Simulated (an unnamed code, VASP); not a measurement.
**Two plane-wave programs on P**

The input INCAR:

```
SYSTEM = P
  PREC = Accurate
  ENCUT = 520
  EDIFF = 1E-7
  ISMEAR = 0
  SIGMA = 0.1
  LREAL = .False.
  LASPH = .True.
  NELM = 100
  ALGO = Normal
  ISIF = 2
  LWAVE = .False.
  LCHARG = .True.
  GGA = PE
  LELF = .True.
  LVHAR = .True.
  NBANDS = 30
```

KPOINTS

```
Automatic mesh
0
Gamma
  4 4 4
  0 0 0
```

The input POSCAR:

```
P
1.0
    3.2546940400     -3.5205164400      0.0000000000
    3.2546940400      3.5205164400      0.0000000000
    0.0000000000      0.0000000000      6.1133579000
P
8
Direct
    0.7009306600      0.9699274900      0.4250912100
    0.9699274900      0.7009306600      0.9250912100
    0.2990693400      0.0300725100      0.9250912100
    0.7009306600      0.9699274900      0.0749087900
    0.2990693400      0.0300725100      0.5749087900
    0.0300725100      0.2990693400      0.4250912100
    0.9699274900      0.7009306600      0.5749087900
    0.0300725100      0.2990693400      0.0749087900
```

Input for the unnamed code:

```yaml
crystal:
  lattice:
    - [3.25469404, -3.52051644, 0.0]
    - [3.25469404, 3.52051644, 0.0]
    - [0.0, 0.0, 6.1133579]
  atoms:
    - { symbol: P, position: [0.70093066, 0.96992749, 0.42509121] }
    - { symbol: P, position: [0.96992749, 0.70093066, 0.92509121] }
    - { symbol: P, position: [0.29906934, 0.03007251, 0.92509121] }
    - { symbol: P, position: [0.70093066, 0.96992749, 0.07490879] }
    - { symbol: P, position: [0.29906934, 0.03007251, 0.57490879] }
    - { symbol: P, position: [0.03007251, 0.29906934, 0.42509121] }
    - { symbol: P, position: [0.96992749, 0.70093066, 0.57490879] }
    - { symbol: P, position: [0.03007251, 0.29906934, 0.07490879] }
basis:
  ecutwfc: 420
kpoints:
  mp_grid: { grid: [4, 4, 4] }
hamiltonian:
  xc: pbe
scf:
  occupations: { method: gaussian, width: 0.1 }
  lower_state_search: "off"
output:
  forces: true
  stress: true
  eigenvalues: true
```

Alike in both runs: task single point; functional PBE; k mesh 4 × 4 × 4; occupations gaussian, width 0.1 eV; no spin polarisation.

|  | VASP | unnamed code |
| --- | --- | --- |
| version | VASP 6.6.1 | unnamed code |
| potentials or method | VASP PAW PBE potentials, release 64 (P) | scalar-relativistic, plane waves, PAW |
| plane-wave cutoff (eV) | 520 | 420 |
| valence electrons in the cell | 40 | 40 |

The unnamed code gave:

* gap on the k mesh at the Fermi level (eV): none
* pressure (GPa): 20.3
* traceless stress, the component that is largest in VASP (GPa): -1.98
* rms of the force components (eV/Å): 0.837

Q: What did VASP give for the same quantities?

A: gap on the k mesh at the Fermi level (eV): none; pressure (GPa): 19.9; traceless stress, the component that is largest in VASP (GPa): -2.01; rms of the force components (eV/Å): 0.821.

Atom by atom the forces differ by 0.017 eV/Å (rms over components). A gap of «none» marks a metal or a gap that the smearing closes.

Cost of the runs:

|  | unnamed code | VASP |
| --- | --- | --- |
| wall time | 12 s | not given |
| run on | 1 thread | 1 core |
| processor | Arm Neoverse N1 | AMD EPYC 9755 |
| launch command | `dft run input.yaml --threads 1 --pin off --max-ram 2560MiB --backend cpu --events-out ev --progress --plain --runs-dir out` | `mpirun -np 1 vasp_std > vasp.out` |

Each time is that of a single run on a host shared with other jobs, which can slow it. A time includes anything else that the run computed. The unnamed code was a development build. These times show the scale of the cost.
